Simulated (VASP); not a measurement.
**ZrS2: single point with PBE**

Crystal: ZrS2.

```
Zr S
1.0
    -7.37042    0.00000   -6.75791
     3.68521    6.38297   -6.75791
     3.68521   -6.38297   -6.75791
Zr S
12 24
Direct
  0.83333 0.33333 0.83333
  0.50000 0.00000 0.50000
  0.66667 0.16667 0.16667
  0.16667 0.16667 0.66667
  0.66667 0.66667 0.66667
  0.33333 0.33333 0.33333
  0.00000 0.00000 0.00000
  0.83333 0.83333 0.33333
  0.50000 0.50000 0.00000
  0.33333 0.83333 0.83333
  0.00000 0.50000 0.50000
  0.16667 0.66667 0.16667
  0.40477 0.23811 0.57144
  0.07144 0.90477 0.23811
  0.23811 0.07144 0.90477
  0.73811 0.07144 0.40477
  0.23811 0.57144 0.40477
  0.90477 0.23811 0.07144
  0.57144 0.90477 0.73811
  0.40477 0.73811 0.07144
  0.07144 0.40477 0.73811
  0.90477 0.73811 0.57144
  0.57144 0.40477 0.23811
  0.73811 0.57144 0.90477
  0.76189 0.42856 0.59523
  0.42856 0.09523 0.26189
  0.59523 0.26189 0.92856
  0.09523 0.26189 0.42856
  0.59523 0.76189 0.42856
  0.26189 0.42856 0.09523
  0.92856 0.09523 0.76189
  0.76189 0.92856 0.09523
  0.42856 0.59523 0.76189
  0.26189 0.92856 0.59523
  0.92856 0.59523 0.26189
  0.09523 0.76189 0.92856
```

* Program: VASP 6.6.1
* Task: single point
* Functional: PBE
* Potentials or basis: VASP PAW PBE potentials, release 64 (Zr_sv, S)
* Cutoff: 500 eV
* k mesh: 2 × 2 × 2, shifted
* Occupations: gaussian, width 0.01 eV
* Spin: no spin polarisation
* Dipole correction: no
* Further INCAR settings: LREAL = Auto; ALGO = Normal; EDIFF = 1e-06; NBANDS = 168

```json
{"Pressure": "0.0 GPa", "Largest force": "0.011 eV/Å", "Band gap on the k mesh": "1.20 eV"}
```

Forces in eV/Å, atoms in the order of the input:
```
Zr   0.000  0.000  0.000
Zr   0.000  0.000  0.000
Zr   0.000  0.000  0.000
Zr   0.000  0.000  0.000
Zr   0.000  0.000  0.000
Zr   0.000  0.000  0.000
Zr   0.000  0.000  0.000
Zr   0.000  0.000  0.000
Zr   0.000  0.000  0.000
Zr   0.000  0.000  0.000
Zr   0.000  0.000  0.000
Zr   0.000  0.000  0.000
S    0.000  0.000 -0.011
S    0.000  0.000 -0.011
S    0.000  0.000 -0.011
S    0.000  0.000 -0.011
S    0.000  0.000 -0.011
S    0.000  0.000 -0.011
S    0.000  0.000 -0.011
S    0.000  0.000 -0.011
S    0.000  0.000 -0.011
S    0.000  0.000 -0.011
S    0.000  0.000 -0.011
S    0.000  0.000 -0.011
S    0.000  0.000  0.011
S    0.000  0.000  0.011
S    0.000  0.000  0.011
S    0.000  0.000  0.011
S    0.000  0.000  0.011
S    0.000  0.000  0.011
S    0.000  0.000  0.011
S    0.000  0.000  0.011
S    0.000  0.000  0.011
S    0.000  0.000  0.011
S    0.000  0.000  0.011
S    0.000  0.000  0.011
```

Levels at points of the mesh, in eV from the valence-band top:
| k point | band 142 | band 143 | band 144 | band 145 | band 146 | band 147 |
| --- | --- | --- | --- | --- | --- | --- |
| (0.25, 0.25, 0.25) | -0.40 | 0.00 | 0.00 | 1.20 | 1.20 | 1.20 |

Wall time 12 min on 1 thread of Intel(R) Xeon(R) Platinum 8259CL CPU @ 2.50GHz (Skylake/Cascade Lake), on a shared host, peak memory 1 GiB.

Caveat: a shifted mesh leaves out Γ, where band edges can lie. A k mesh can miss the band edges.
